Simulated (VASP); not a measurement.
Wanted: the native input for a VASP 6.6.1 run.

```
Task                   : single point
Functional             : PBE
Dispersion             : D3(BJ)
Potentials or basis    : VASP PAW PBE potentials, release 64 (B, N, H)
Cutoff                 : 520 eV
k mesh                 : 12 × 12 × 1
Occupations            : gaussian, width 0.05 eV
Spin                   : no spin polarisation
Dipole correction      : yes
Further INCAR settings : ALGO = Normal; EDIFF = 1e-06; NBANDS = 20; NELMDL = -8
```

The structure of BH2N lies in POSCAR:

```
BH2N
1.0
    2.5834822261      0.0000000000      0.0000000000
   -1.2917411130      2.2373612380      0.0000000000
    0.0000000000      0.0000000000     22.9959000448
B N H
2 2 4
Direct
    0.3333333333      0.6666666667      0.2631038436
    0.5000000000      1.0000000000      0.5217564735
    0.6666666667      0.3333333333      0.2406565868
    0.8333333333      0.6666666667      0.4993092167
    0.3333333333      0.6666666667      0.3151844463
    0.6666666667      0.3333333333      0.1956870569
    0.5000000000      1.0000000000      0.5738370761
    0.8333333333      0.6666666667      0.4543396867
```

This cell differs from its parent crystal: layers slid over each other.

These files were run (other wordings do the same):

INCAR

```
SYSTEM = BH2N
PREC = Accurate
ENCUT = 520
EDIFF = 1E-6
ISMEAR = 0
SIGMA = 0.05
LREAL = .False.
LASPH = .True.
NELM = 120
ALGO = Normal
ISIF = 2
LWAVE = .False.
LCHARG = .False.
LDIPOL = .True.
IDIPOL = 3
DIPOL = 0.5 0.5 0.383
GGA = PE
IVDW = 12
NBANDS = 20
GGA_COMPAT = .False.
NELMDL = -8
```

KPOINTS

```
Automatic mesh
0
Gamma
  12 12 1
  0 0 0
```

Potentials or basis: VASP PAW PBE potentials, release 64 (B, N, H).

Command:

```sh
$ cat potpaw_PBE.64/B/POTCAR potpaw_PBE.64/N/POTCAR potpaw_PBE.64/H/POTCAR > POTCAR
$ mpirun -np 1 vasp_std > vasp.out
```

Results of the run:

| Property | Result |
| --- | --- |
| Largest force | 0.142 eV/Å |
| Band gap on the k mesh | zero (filled and empty bands touch) |
| Dispersion energy per atom | -0.072 eV |

Caveat: the cell differs from its parent crystal (layers slid over each other).

Run time: 4 min on 1 thread of Intel Xeon 8481C (shared host), peak memory 0.31 GiB.
